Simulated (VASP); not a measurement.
# P in VASP: single point with PBEsol+D4

Aim: the single point of P with PBEsol+D4.

Program: VASP 6.6.1. These are calculated values, not measurements. Logs are shortened: lines on timing, memory, paths and dates and some standing lists are left out, and cuts for length are marked.

### 1 The cell of the first run

The cell holds a slab with vacuum, 4 atoms: a = 3.192 Å, b = 4.450 Å, c = 23.443 Å, α = 90.00°, β = 90.00°, γ = 90.00°.

### 2 Single point, PBEsol+D4

INCAR

```
SYSTEM = P
PREC = Accurate ; ENCUT = 400
EDIFF = 1E-6 ; ISMEAR = 0
SIGMA = 0.04 ; LREAL = .FALSE.
LASPH = .TRUE. ; NELM = 120
ALGO = Normal ; ISIF = 2
LWAVE = .FALSE. ; LCHARG = .FALSE.
LDIPOL = .TRUE. ; IDIPOL = 3
DIPOL = 0.5 0.5 0.618 ; GGA = PS
IVDW = 13 ; NBANDS = 18
GGA_COMPAT = .FALSE. ; NELMDL = -8
```

KPOINTS

```
regular mesh
0
G
  12 9 1
  0 0 0
```

POSCAR

```
P
1.0
    3.1924731002      0.0000000000      0.0000000000
    0.0000000000      4.4501140185      0.0000000000
    0.0000000000      0.0000000000     23.4434521249
P
4
Direct
    0.0000000000      0.5529317749      0.5660635652
    0.5000000000      0.9470682251      0.5660635652
    0.5000000000      0.0874738172      0.6702339988
    0.0000000000      0.4125261828      0.6702339988
```

Potentials or basis: VASP PAW PBE potentials, release 64 (P).

Command:

```bash
$ cat potpaw_PBE.64/P/POTCAR > POTCAR
$ mpirun -np 1 vasp_std > vasp.out
```

OUTCAR:

```text
SYSTEM = P
   PREC = Accurate
   ENCUT = 400
   EDIFF = 1E-6
   ISMEAR = 0
   LREAL = .FALSE.
   LASPH = .TRUE.
   NELM = 120
   ISIF = 2
   GGA = PS
   IVDW = 13
   NELMDL = -8

 ion  position               nearest neighbor table
   1  0.000  0.553  0.566-   2 2.37   2 2.37   4 2.52
   2  0.500  0.947  0.566-   1 2.37   1 2.37   3 2.52
   3  0.500  0.087  0.670-   4 2.15   4 2.15   2 2.52
   4  0.000  0.413  0.670-   3 2.15   3 2.15   1 2.52

  LATTYP: Found a simple orthorhombic cell.
 ALAT       =     3.1924731002
 B/A-ratio  =     1.3939393940
 C/A-ratio  =     7.3433514987

  Lattice vectors:

 A1 = (   3.1924731002,   0.0000000000,   0.0000000000)
 A2 = (   0.0000000000,   4.4501140185,   0.0000000000)
 A3 = (   0.0000000000,   0.0000000000,  23.4434521249)

Analysis of symmetry for initial positions (statically):
=====================================================================
 Subroutine PRICEL returns:
 Original cell was already a primitive cell.

 Routine SETGRP: Setting up the symmetry group for a
 simple orthorhombic supercell.

 Subroutine GETGRP returns: Found  4 space group operations
 (whereof  2 operations were pure point group operations)
 out of a pool of  8 trial point group operations.

The static configuration has the point symmetry C_1h.
 The point group associated with its full space group is C_2v.

Analysis of symmetry for dynamics (positions and initial velocities):
=====================================================================
 Subroutine PRICEL returns:
 Original cell was already a primitive cell.

 Routine SETGRP: Setting up the symmetry group for a
 simple orthorhombic supercell.

 Subroutine GETGRP returns: Found  4 space group operations
 (whereof  2 operations were pure point group operations)
 out of a pool of  8 trial point group operations.

The dynamic configuration has the point symmetry C_1h.
 The point group associated with its full space group is C_2v.

 Subroutine INISYM returns: Found  4 space group operations
 (whereof  2 operations are pure point group operations),
 and found     1 'primitive' translations

----------------------------------------------------------------------------------------

                                     Primitive cell

  volume of cell :     333.0581

  direct lattice vectors                    reciprocal lattice vectors
     3.192473100  0.000000000  0.000000000     0.313236782  0.000000000  0.000000000
     0.000000000  4.450114018  0.000000000     0.000000000  0.224713343  0.000000000
     0.000000000  0.000000000 23.443452125     0.000000000  0.000000000  0.042655834

  length of vectors
     3.192473100  4.450114018 23.443452125     0.313236782  0.224713343  0.042655834

  position of ions in fractional coordinates (direct lattice)
     0.000000000  0.552931775  0.566063565
     0.500000000  0.947068225  0.566063565
     0.500000000  0.087473817  0.670233999
     0.000000000  0.412526183  0.670233999

  ion indices of the primitive-cell ions
   primitive index   ion index
                 1           1
                 2           2
                 3           3
                 4           4

----------------------------------------------------------------------------------------

 KPOINTS: regular mesh

Automatic generation of k-mesh.
 Grid dimensions read from file:
 generate k-points for:   12    9    1

 Generating k-lattice:

  Cartesian coordinates                     Fractional coordinates (reciprocal lattice)
     0.026103065  0.000000000  0.000000000     0.083333333  0.000000000  0.000000000
     0.000000000  0.024968149  0.000000000     0.000000000  0.111111111  0.000000000
     0.000000000  0.000000000  0.042655834     0.000000000  0.000000000  1.000000000

  Length of vectors
     0.026103065  0.024968149  0.042655834

  Shift w.r.t. Gamma in fractional coordinates (k-lattice)
     0.000000000  0.000000000  0.000000000

 Subroutine IBZKPT returns following result:
 ===========================================

 Found     35 irreducible k-points:

 Following reciprocal coordinates:
            Coordinates               Weight
  0.000000  0.000000  0.000000      1.000000
  0.083333  0.000000  0.000000      2.000000
  0.166667  0.000000  0.000000      2.000000
  0.250000  0.000000  0.000000      2.000000
  0.333333  0.000000  0.000000      2.000000
  0.416667  0.000000  0.000000      2.000000
[... 16 lines left out ...]
  0.083333  0.333333  0.000000      4.000000
  0.166667  0.333333  0.000000      4.000000
 [... further k-points ...]
   k-points           NKPTS =     35   k-points in BZ     NKDIM =     35   number of bands    NBANDS=     18
   number of dos      NEDOS =    301   number of ions     NIONS =      4
   total plane-waves  NPLWV = 115200
   dimension x,y,z NGX =    24 NGY =   30 NGZ =  160
   dimension x,y,z NGXF=    48 NGYF=   60 NGZF=  320
   ions per type =               4
   NGX,Y,Z   is equivalent  to a cutoff of  12.50, 11.21, 11.35 a.u.
   NGXF,Y,Z  is equivalent  to a cutoff of  25.00, 22.41, 22.69 a.u.
 SYSTEM =  P
   PREC   = accura    normal or accurate (medium, high low for compatibility)
   ISTART =      0    job   : 0-new  1-cont  2-samecut
   ICHARG =      2    charge: 1-file 2-atom 10-const
   ISPIN  =      1    spin polarized calculation?
   LNONCOLLINEAR =      F non collinear calculations
   LSORBIT =      F    spin-orbit coupling
   LASPH  =      T    aspherical Exc in radial PAW
   ENCUT  =  400.0 eV  29.40 Ry    5.42 a.u.   5.21  7.26 38.23*2*pi/ulx,y,z
   NELM   =    120;   NELMIN=  2; NELMDL= -8     # of ELM steps
   EDIFF  = 0.1E-05   stopping-criterion for ELM
   LREAL  =      F    real-space projection
   EDIFFG = 0.1E-04   stopping-criterion for IOM
   NSW    =      0    number of steps for IOM
   IBRION =     -1    ionic relax: 0-MD 1-quasi-New 2-CG
   NFREE  =      0    steps in history (QN), initial steepest desc. (CG)
   ISIF   =      2    stress and relaxation
   ISYM   =      2    0-nonsym 1-usesym 2-fastsym
   POTIM  = 0.5000    time-step for ionic-motion
   TEBEG  =    0.0;   TEEND  =   0.0 temperature during run
   PSTRESS=    0.0 pullay stress
   NELECT =      20.0000    total number of electrons
   NUPDOWN=      -1.0000    fix difference up-down
   EMIN   =  10.00;   EMAX   =-10.00  energy-range for DOS
   EFERMI =   0.00;   METHOD = LEGACY
   ISMEAR =     0;   SIGMA  =   0.04  broadening in eV -4-tet -1-fermi 0-gaus
   EFERMI_NEDOS =   21; number of points for ismear=-14 and -15
   IALGO  =     38    algorithm
   IMIX   =      4    mixing-type and parameters
     AMIX     =   0.40;   BMIX     =  1.00
     AMIX_MAG =   1.60;   BMIX_MAG =  1.00
  volume/ion in A,a.u.               =      83.26       561.90
  Fermi-wavevector in a.u.,A,eV,Ry     =   0.641079  1.211464  5.591752  0.410982
  Thomas-Fermi vector in A             =   1.707299
   LORBIT       =      0    0 simple, 1 ext, 2 COOP (PROOUT), +10 PAW based schemes
   GGA     = PS    functional components
   LHFCALC =     F    Hartree Fock is set to
   AEXX    =    0.0000 exact exchange contribution
   IVDW    =    13    specifies the selected vdW correction
   LEPSILON=     F    determine dielectric tensor
   LRPA    =     F    only Hartree local field effects (RPA)
 non-spin polarized calculation
 Gauss-broadening in eV      SIGMA  =   0.04
  energy-cutoff  :      400.00
  volume of cell :      333.06
 maximum number of plane-waves:      6096
 NGX is ok and might be reduce to    24

 dipolmoment           0.000000      0.000000     -0.008977 electrons x Angstroem

 number of electron      20.0000000 magnetization

 dipolmoment           0.000000      0.000000      0.004512 electrons x Angstroem

 Free energy of the ion-electron system (eV)
  ---------------------------------------------------
  ext. energy  EPLUGINS =         0.00000000
  ---------------------------------------------------
  free energy    TOTEN  =       -21.92033030 eV

  energy without entropy =      -21.91993938  energy(sigma->0) =      -21.92013484

 E-fermi :  -2.3546     XC(G=0):  -2.8140

 val. band max:       -2.3921432492   @ k =   0.1667   0.0000   0.0000
 cond. band min:      -2.3094250551   @ k =   0.0000   0.4444   0.0000
 fundamental gap:      0.0827181941
 Fermi energy:        -2.3545989607

 k-point     1 :       0.0000    0.0000    0.0000
  band No.  band energies     occupation
      1     -16.8619      2.00000
      2     -14.8812      2.00000
      3     -10.2434      2.00000
      4      -7.8834      2.00000
      5      -7.5427      2.00000
      6      -6.7931      2.00000
[... 10 lines left out ...]
     17       2.6440      0.00000
     18       3.0225      0.00000

 k-point     2 :       0.0833    0.0000    0.0000
  band No.  band energies     occupation
      1     -16.7708      2.00000
      2     -14.7901      2.00000
      3     -10.2593      2.00000
      4      -7.8029      2.00000
      5      -7.5676      2.00000
      6      -6.7121      2.00000
[... 10 lines left out ...]
     17       2.7479      0.00000
     18       2.8467      0.00000

 k-point     3 :       0.1667    0.0000    0.0000
  band No.  band energies     occupation
      1     -16.4982      2.00000
      2     -14.5179      2.00000
      3     -10.3781      2.00000
      4      -7.8034      2.00000
      5      -7.5648      2.00000
      6      -6.4733      2.00000
[... 10 lines left out ...]
     17       2.4096      0.00000
     18       2.8293      0.00000

 k-point     4 :       0.2500    0.0000    0.0000
  band No.  band energies     occupation
      1     -16.0472      2.00000
      2     -14.0671      2.00000
      3     -10.8046      2.00000
      4      -8.5533      2.00000
      5      -7.1826      2.00000
      6      -6.8397      2.00000
[... 10 lines left out ...]
     17       2.7754      0.00000
     18       2.8752      0.00000

 k-point     5 :       0.3333    0.0000    0.0000
  band No.  band energies     occupation
      1     -15.4234      2.00000
      2     -13.4430      2.00000
      3     -11.6403      2.00000
      4      -9.5777      2.00000
      5      -6.8671      2.00000
      6      -6.6944      2.00000
[... 10 lines left out ...]
     17       3.4501      0.00000
     18       3.5572      0.00000

 k-point     6 :       0.4167    0.0000    0.0000
  band No.  band energies     occupation
      1     -14.6371      2.00000
      2     -12.6771      2.00000
      3     -12.6550      2.00000
      4     -10.6717      2.00000
      5      -6.5593      2.00000
      6      -6.2321      2.00000
[... 307 lines left out ...]
 k-point    21 :       0.5000    0.2222    0.0000
  band No.  band energies     occupation
      1     -13.5700      2.00000
      2     -13.5700      2.00000
      3     -11.6791      2.00000
      4     -11.6791      2.00000
      5      -6.8470      2.00000
      6      -6.8470      2.00000
[... 10 lines left out ...]
     17       3.4963      0.00000
     18       3.4963      0.00000

 k-point    22 :       0.0000    0.3333    0.0000
  band No.  band energies     occupation
      1     -16.4617      2.00000
      2     -14.8850      2.00000
      3     -11.4480      2.00000
      4      -9.9852      2.00000
      5      -6.6300      2.00000
      6      -4.6721      2.00000
[... 10 lines left out ...]
     17       2.7413      0.00000
     18       3.1157      0.00000

 k-point    23 :       0.0833    0.3333    0.0000
  band No.  band energies     occupation
      1     -16.3712      2.00000
      2     -14.7973      2.00000
      3     -11.3925      2.00000
      4      -9.9313      2.00000
      5      -6.5598      2.00000
      6      -5.4695      2.00000
[... 10 lines left out ...]
     17       2.8392      0.00000
     18       3.1859      0.00000

 k-point    24 :       0.1667    0.3333    0.0000
  band No.  band energies     occupation
      1     -16.1009      2.00000
      2     -14.5366      2.00000
      3     -11.2503      2.00000
      4      -9.8082      2.00000
      5      -6.7629      2.00000
      6      -6.3583      2.00000
[... 10 lines left out ...]
     17       3.1434      0.00000
     18       3.3292      0.00000

 [... further k-points ...]

------------------------ aborting loop because EDIFF is reached ----------------------------------------

 vacuum level on the upper side and lower side of the slab       (xc-potential included)        -0.023        -0.051

  DFT-D4 for vdW energy calculation

  Edisp (eV):   -0.54083

  FORCE on cell =-STRESS in cart. coord.  units (eV):
  Direction    XX          YY          ZZ          XY          YZ          ZX
  --------------------------------------------------------------------------------------
  -------------------------------------------------------------------------------------
  Total       0.97123    -5.09542    -5.86281     0.00000     0.00000     0.00000
  in kB       4.67213   -24.51152   -28.20306     0.00000     0.00000     0.00000
  external pressure =      -16.01 kB  Pullay stress =        0.00 kB

 VOLUME and BASIS-vectors are now :
 -----------------------------------------------------------------------------
  energy-cutoff  :      400.00
  volume of cell :      333.06
      direct lattice vectors                 reciprocal lattice vectors
     3.192473100  0.000000000  0.000000000     0.313236782  0.000000000  0.000000000
     0.000000000  4.450114018  0.000000000     0.000000000  0.224713343  0.000000000
     0.000000000  0.000000000 23.443452125     0.000000000  0.000000000  0.042655834

 POSITION                                       TOTAL-FORCE (eV/Angst)
 -----------------------------------------------------------------------------------
      0.00000      2.46061     13.27048         0.000000      2.662122      1.199546
      1.59624      4.21456     13.27048         0.000000     -2.662122      1.199546
      1.59624      0.38927     15.71260         0.000000     -0.683851     -1.199546
      0.00000      1.83579     15.71260         0.000000      0.683851     -1.199546
 -----------------------------------------------------------------------------------
    total drift:                               -0.000000     -0.000000      0.000362

  FREE ENERGIE OF THE ION-ELECTRON SYSTEM (eV)
  ---------------------------------------------------
  free  energy   TOTEN  =       -22.4611620931 eV

  energy  without entropy=      -22.4607711729  energy(sigma->0) =      -22.46096663

 vacuum level on the upper side and lower side of the slab         2.423         2.369
```

Run time: 5.7 min. Hardware: 1 thread of Intel Xeon 8481C, shared host; peak memory 0.37 GiB.

Results:

- Free energy: -22.4612 eV
- Largest force: 2.920 eV/Å
- Band gap on the k mesh: zero (bands 10 and 11 overlap by 0.08 eV)
- Dispersion energy per atom: -0.135 eV

Forces on the atoms (eV/Å):
```
P    0.000  2.662  1.200
P    0.000 -2.662  1.200
P    0.000 -0.684 -1.200
P    0.000  0.684 -1.200
```

Levels at points of the mesh, in eV from the Fermi level:
```
           k point  band 6  band 7  band 8  band 9  band 10  band 11  band 12  band 13  band 14  band 15
(0.00, 0.00, 0.00)   -4.44   -2.63   -2.51   -0.64    -0.45     0.06     2.37     3.98     4.22     4.33
(0.50, 0.00, 0.00)   -3.83   -2.47   -2.47   -1.96    -1.96     0.47     0.47     1.70     1.70     2.48
```

Caveat: the PAW data sets were made with another functional, which shifts forces and pressure a little.

The gap in the log of VASP goes by the Fermi energy; the results here count the filled bands.